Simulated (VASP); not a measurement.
Input of a VASP 6.6.1 run:

Contents of INCAR:

```
SYSTEM = RuW2
ALGO     = Normal         ! electronic algorithm
EDIFF    = 1E-6           ! SCF threshold, eV
ENCUT    = 500            ! plane-wave cutoff, eV
GGA      = PE             ! functional
GGA_COMPAT= .False.      
ISIF     = 2              ! what is computed and relaxed
ISMEAR   = 0              ! smearing method
LASPH    = .True.         ! aspherical terms in the spheres
LCHARG   = .False.        ! write CHGCAR
LREAL    = .False.        ! projectors in reciprocal space
LWAVE    = .False.        ! write WAVECAR
NBANDS   = 51             ! bands
NELM     = 120            ! most SCF steps
PREC     = Accurate       ! precision mode
SIGMA    = 0.2            ! smearing width, eV
```

Contents of KPOINTS:

```
k-points
0
Gamma
  4 4 4
  0 0 0
```

POSCAR

```
RuW2
1.0
   -3.0763736762      3.0763736762      2.5353875035
    3.0763736762     -3.0763736762      2.5353875035
    3.0763736762      3.0763736762     -2.5353875035
Ru W
2 4
Direct
    0.2500000000      0.2500000000      0.0000000000
    0.7500000000      0.7500000000      0.0000000000
    0.8491459577      0.3491459577      0.1982919153
    0.6508540423      0.8491459577      0.5000000000
    0.1508540423      0.6508540423      0.8017080847
    0.3491459577      0.1508540423      0.5000000000
```

Potentials or basis: VASP PAW PBE potentials, release 64 (Ru_pv, W_sv).

Command:

```console
$ cat potpaw_PBE.64/Ru_pv/POTCAR potpaw_PBE.64/W_sv/POTCAR > POTCAR
$ mpirun -np 1 vasp_std > vasp.out
```

Question: Estimate the pressure.

Answer: 0.4 GPa.

Question: Predict the largest force.

Answer: 0.004 eV/Å.

Question: Estimate the band gap on the k mesh.

Answer: Zero (bands 42 and 43 overlap by 1.06 eV).

Forces on the atoms (eV/Å):
```
Ru   0.000  0.000  0.000
Ru   0.000  0.000  0.000
W    0.002  0.002  0.000
W    0.002 -0.002  0.000
W   -0.002 -0.002  0.000
W   -0.002  0.002  0.000
```

Caveat: the k points lie up to 0.40 Å⁻¹ apart, too coarse for converged energies and pressures of a metal; spin-orbit coupling is left out, which moves the levels of the heavy elements.

Run time: the PBE single point behind this (6 atoms in its input) took 69 s of wall time on one MPI rank of Intel Xeon (Emerald Rapids). The host was shared, so the time is rough.
